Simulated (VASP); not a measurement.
# RuRh2 (Fd-3m) in VASP: single point with PBE

Aim: the single point of RuRh2 with PBE.

Program: VASP 6.6.1. These are calculated values, not measurements. Logs are shortened: lines on timing, memory, paths and dates and some standing lists are left out, and cuts for length are marked.

**1. The cell of the first run**

It takes space group Fd-3m (No. 227, cubic). Conventional cell: a = 6.606 Å, b = 6.606 Å, c = 6.606 Å, α = 90.00°, β = 90.00°, γ = 90.00°. Within 3.6 Å of Ru (site symmetry -43m) lie 12 Rh at 2.74 Å and 4 Ru at 2.86 Å. Within 3.1 Å of Rh (site symmetry -3m) lie 6 Rh at 2.34 Å and 6 Ru at 2.74 Å.

**2. Single point, PBE**

File INCAR:

```
SYSTEM = RuRh2
PREC = Accurate
ENCUT = 500
EDIFF = 1E-6
ISMEAR = -1
SIGMA = 0.1
LREAL = .FALSE.
LASPH = .TRUE.
NELM = 120
ALGO = Normal
ISIF = 2
LWAVE = .FALSE.
LCHARG = .TRUE.
GGA = PE
LELF = .TRUE.
LVHAR = .TRUE.
NBANDS = 53
GGA_COMPAT = .FALSE.
```

File KPOINTS:

```
regular mesh
0
G
  9 9 9
  0 0 0
```

File POSCAR:

```
RuRh2
1.0
    0.0000000000      3.3028530000      3.3028530000
    3.3028530000      0.0000000000      3.3028530000
    3.3028530000      3.3028530000      0.0000000000
Ru Rh
2 4
Direct
    0.0000000000      0.0000000000      0.0000000000
    0.2500000000      0.2500000000      0.2500000000
    0.6250000000      0.6250000000      0.6250000000
    0.1250000000      0.6250000000      0.6250000000
    0.6250000000      0.6250000000      0.1250000000
    0.6250000000      0.1250000000      0.6250000000
```

Potentials or basis: VASP PAW PBE potentials, release 64 (Ru_pv, Rh_pv).

Run with:

```bash
$ cat potpaw_PBE.64/Ru_pv/POTCAR potpaw_PBE.64/Rh_pv/POTCAR > POTCAR
$ mpirun -np 1 vasp_std > vasp.out
```

OUTCAR:

```text
SYSTEM = RuRh2
   PREC = Accurate
   ENCUT = 500
   EDIFF = 1E-6
   ISMEAR = -1
   LREAL = .FALSE.
   LASPH = .TRUE.
   NELM = 120
   ISIF = 2
   GGA = PE

 ion  position               nearest neighbor table
   1  0.000  0.000  0.000-   5 2.74   6 2.74   4 2.74   5 2.74   4 2.74   6 2.74   3 2.74   3 2.74
                             3 2.74   4 2.74   5 2.74   6 2.74   2 2.86   2 2.86   2 2.86   2 2.86
   2  0.250  0.250  0.250-   4 2.74   6 2.74   4 2.74   5 2.74   5 2.74   6 2.74   3 2.74   6 2.74
                             3 2.74   3 2.74   4 2.74   5 2.74   1 2.86   1 2.86   1 2.86   1 2.86
   3  0.625  0.625  0.625-   4 2.34   5 2.34   6 2.34   5 2.34   6 2.34   4 2.34   1 2.74   2 2.74
                             1 2.74   2 2.74   1 2.74   2 2.74
   4  0.125  0.625  0.625-   3 2.34   5 2.34   6 2.34   3 2.34   5 2.34   6 2.34   2 2.74   1 2.74
                             2 2.74   1 2.74   1 2.74   2 2.74
   5  0.625  0.625  0.125-   3 2.34   3 2.34   4 2.34   6 2.34   6 2.34   4 2.34   1 2.74   2 2.74
                             1 2.74   2 2.74   1 2.74   2 2.74
   6  0.625  0.125  0.625-   3 2.34   5 2.34   3 2.34   4 2.34   5 2.34   4 2.34   1 2.74   2 2.74
                             1 2.74   2 2.74   1 2.74   2 2.74

  LATTYP: Found a face centered cubic cell.
 ALAT       =     6.6057060000

  Lattice vectors:

 A1 = (   0.0000000000,   3.3028530000,   3.3028530000)
 A2 = (   3.3028530000,   0.0000000000,   3.3028530000)
 A3 = (   3.3028530000,   3.3028530000,   0.0000000000)

Analysis of symmetry for initial positions (statically):
=====================================================================
 Subroutine PRICEL returns:
 Original cell was already a primitive cell.

 Routine SETGRP: Setting up the symmetry group for a
 face centered cubic supercell.

 Subroutine GETGRP returns: Found 48 space group operations
 (whereof 24 operations were pure point group operations)
 out of a pool of 48 trial point group operations.

The static configuration has the point symmetry T_d .
 The point group associated with its full space group is O_h .

Analysis of symmetry for dynamics (positions and initial velocities):
=====================================================================
 Subroutine PRICEL returns:
 Original cell was already a primitive cell.

 Routine SETGRP: Setting up the symmetry group for a
 face centered cubic supercell.

 Subroutine GETGRP returns: Found 48 space group operations
 (whereof 24 operations were pure point group operations)
 out of a pool of 48 trial point group operations.

The dynamic configuration has the point symmetry T_d .
[... 112 lines left out ...]
   IBRION =     -1    ionic relax: 0-MD 1-quasi-New 2-CG
   NFREE  =      0    steps in history (QN), initial steepest desc. (CG)
   ISIF   =      2    stress and relaxation
   ISYM   =      2    0-nonsym 1-usesym 2-fastsym
   POTIM  = 0.5000    time-step for ionic-motion
   TEBEG  =    0.0;   TEEND  =   0.0 temperature during run
   PSTRESS=    0.0 pullay stress
   NELECT =      88.0000    total number of electrons
   NUPDOWN=      -1.0000    fix difference up-down
   EMIN   =  10.00;   EMAX   =-10.00  energy-range for DOS
   EFERMI =   0.00;   METHOD = LEGACY
   ISMEAR =    -1;   SIGMA  =   0.10  broadening in eV -4-tet -1-fermi 0-gaus
   EFERMI_NEDOS =   21; number of points for ismear=-14 and -15
   IALGO  =     38    algorithm
   IMIX   =      4    mixing-type and parameters
     AMIX     =   0.40;   BMIX     =  1.00
     AMIX_MAG =   1.60;   BMIX_MAG =  1.00
  volume/ion in A,a.u.               =      12.01        81.05
  Fermi-wavevector in a.u.,A,eV,Ry     =   1.749859  3.306755 41.661145  3.062008
  Thomas-Fermi vector in A             =   2.820691
   LORBIT       =      0    0 simple, 1 ext, 2 COOP (PROOUT), +10 PAW based schemes
   GGA     = PE    functional components
   LHFCALC =     F    Hartree Fock is set to
   AEXX    =    0.0000 exact exchange contribution
   IVDW    =     0    specifies the selected vdW correction
   LEPSILON=     F    determine dielectric tensor
   LRPA    =     F    only Hartree local field effects (RPA)
 non-spin polarized calculation
  energy-cutoff  :      500.00
  volume of cell :       72.06
 maximum number of plane-waves:      1853
 NGX is ok and might be reduce to    36

 number of electron      87.9999989 magnetization

 Free energy of the ion-electron system (eV)
  ---------------------------------------------------
  ext. energy  EPLUGINS =         0.00000000
  ---------------------------------------------------
  free energy    TOTEN  =       -40.80788760 eV

  energy without entropy =      -40.57958803  energy(sigma->0) =      -40.69373781

 E-fermi :  14.8897     XC(G=0): -14.8677

 val. band max:       14.8891477375   @ k =  -0.3333   0.3333   0.0000
 cond. band min:      14.9263900150   @ k =  -0.4444   0.4444   0.1111
 fundamental gap:      0.0372422775
 Fermi energy:        14.8897227290

 k-point     1 :       0.0000    0.0000    0.0000
  band No.  band energies     occupation
      1     -34.3584      2.00000
      2     -33.0693      2.00000
      3     -33.0693      2.00000
      4     -33.0693      2.00000
      5     -32.6105      2.00000
      6     -32.6105      2.00000
[... 1333 lines left out ...]
     52      19.1735      0.00000
     53      20.3595      0.00000

 [... further k-points ...]

------------------------ aborting loop because EDIFF is reached ----------------------------------------

  FORCE on cell =-STRESS in cart. coord.  units (eV):
  Direction    XX          YY          ZZ          XY          YZ          ZX
  --------------------------------------------------------------------------------------
  -------------------------------------------------------------------------------------
  Total       38.2347993     38.2347993     38.2347993      0.0000000      0.0000000     -0.0000000
  in kB      850.1032306    850.1032306    850.1032306      0.0000000      0.0000000     -0.0000000
  external PRESSURE =     850.1032306 kB  Pullay stress =       0.0000000 kB

 VOLUME and BASIS-vectors are now :
 -----------------------------------------------------------------------------
  energy-cutoff  :      500.00
  volume of cell :       72.06
      direct lattice vectors                 reciprocal lattice vectors
     0.000000000  3.302853000  3.302853000    -0.151384273  0.151384273  0.151384273
     3.302853000  0.000000000  3.302853000     0.151384273 -0.151384273  0.151384273
     3.302853000  3.302853000  0.000000000     0.151384273  0.151384273 -0.151384273

 POSITION                                       TOTAL-FORCE (eV/Angst)
 -----------------------------------------------------------------------------------
      0.00000      0.00000      0.00000        -0.000000      0.000000      0.000000
      1.65143      1.65143      1.65143        -0.000000     -0.000000     -0.000000
      4.12857      4.12857      4.12857         0.000000     -0.000000     -0.000000
      4.12857      2.47714      2.47714         0.000000      0.000000     -0.000000
      2.47714      2.47714      4.12857         0.000000      0.000000     -0.000000
      2.47714      4.12857      2.47714         0.000000      0.000000     -0.000000
 -----------------------------------------------------------------------------------
    total drift:                                0.000000      0.000000      0.000000

  FREE ENERGIE OF THE ION-ELECTRON SYSTEM (eV)
  ---------------------------------------------------
  free  energy   TOTEN  =       -40.8078875981 eV

  energy  without entropy=      -40.5795880275  energy(sigma->0) =      -40.69373781
```

OSZICAR:

```text
N       E                     dE             d eps       ncg     rms          rms(c)
DAV:   1     0.119228382118E+04    0.11923E+04   -0.51845E+04  3734   0.190E+03
DAV:   2     0.527602260118E+01   -0.11870E+04   -0.11591E+04  3833   0.611E+02
DAV:   3    -0.428211755038E+02   -0.48097E+02   -0.45764E+02  3948   0.131E+02
DAV:   4    -0.436242846654E+02   -0.80311E+00   -0.80042E+00  3929   0.158E+01
DAV:   5    -0.436402875837E+02   -0.16003E-01   -0.16002E-01  4203   0.216E+00    0.459E+01
DAV:   6    -0.431594007219E+02    0.48089E+00   -0.20863E+01  3771   0.224E+01    0.239E+01
DAV:   7    -0.434652639689E+02   -0.30586E+00   -0.31432E+01  3826   0.331E+01    0.231E+01
DAV:   8    -0.408338394843E+02    0.26314E+01   -0.56404E+00  3811   0.136E+01    0.373E+00
DAV:   9    -0.408104398436E+02    0.23400E-01   -0.21263E-01  3794   0.234E+00    0.117E+00
DAV:  10    -0.408084805771E+02    0.19593E-02   -0.19266E-02  3771   0.912E-01    0.341E-01
DAV:  11    -0.408079224881E+02    0.55809E-03   -0.15975E-03  3903   0.265E-01    0.924E-02
DAV:  12    -0.408078930606E+02    0.29427E-04   -0.64145E-05  4324   0.474E-02    0.165E-02
DAV:  13    -0.408078880873E+02    0.49733E-05   -0.10411E-05  3629   0.180E-02    0.517E-03
DAV:  14    -0.408078875981E+02    0.48919E-06   -0.82594E-07  1940   0.623E-03
   1 F= -.40807888E+02 E0= -.40693738E+02  d E =-.228300E+00
```

Run time: 4.1 min. Hardware: 1 thread of Intel Xeon 8481C, shared host; peak memory 0.25 GiB.

What came out:

```yaml
Free_energy: -40.8079 eV
Pressure: 85.0 GPa
Band_gap_on_the_k_mesh: zero (bands 44 and 45 overlap by 0.59 eV)
```

Levels at points of the mesh, in eV from the Fermi level:
```tsv
k point	band 40	band 41	band 42	band 43	band 44	band 45	band 46	band 47	band 48	band 49
(0.00, 0.00, 0.00)	-1.10	-1.10	0.09	0.09	0.09	1.16	1.16	2.54	2.54	2.54
```

Caveat: the cell stands under pressure.

The gap in the log of VASP goes by the Fermi energy; the results here count the filled bands.